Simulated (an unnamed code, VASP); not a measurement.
**Ta in VASP and in the unnamed code**

```xyz
1
Lattice="-1.5770 1.6513 1.6513 1.5770 -1.6513 1.6513 1.5770 1.6513 -1.6513" Properties=species:S:1:pos:R:3 pbc="T T T"
Ta    0.0000    0.0000    0.0000
```

Change from the starting cell: strain -0.0450 x Voigt [1, 0, 0, 0, 0, 0], atoms carried along.

Alike in both runs: task single point; functional r2SCAN; k mesh 20 × 20 × 20; occupations gaussian, width 0.15 eV; no spin polarisation.

|  | VASP | unnamed code |
| --- | --- | --- |
| version | VASP 6.6.1 | unnamed code |
| potentials or method | VASP PAW PBE potentials, release 64 (Ta_pv) | scalar-relativistic, plane waves, PAW |
| plane-wave cutoff (eV) | 520 | 500 |
| valence electrons in the cell | 11 | 13 |

The unnamed code gave:

| Quantity | Value |
| --- | --- |
| gap on the k mesh at the Fermi level (eV) | none |
| pressure (GPa) | 11.0 |
| traceless stress, the component that is largest in VASP (GPa) | 4.02 |

What did VASP give for the same quantities?

gap on the k mesh at the Fermi level (eV): none; pressure (GPa): 11.8; traceless stress, the component that is largest in VASP (GPa): 3.99.

VASP's potentials were made for PBE, not for r2SCAN. A gap of «none» marks a metal or a gap that the smearing closes. The functional is the same, so the differences come from potentials, cutoffs and numerics. VASP's potentials hold 11 valence electrons a cell and the unnamed code's 13, so a difference there can come from the potentials and not from the codes.

Neither program's run includes spin-orbit coupling.

Cost of the runs:

- unnamed code: 28 s of wall time on 1 thread of an Intel Xeon at 2.5 GHz (Skylake/Cascade Lake), started by `dft run input.yaml --threads 1 --pin off --max-ram 2560MiB --backend cpu --events-out ev --progress --plain --runs-dir out`.

Each time is that of a single run on a host shared with other jobs, which can slow it. A run may also have computed things that aren't shown. The unnamed code was a development build.
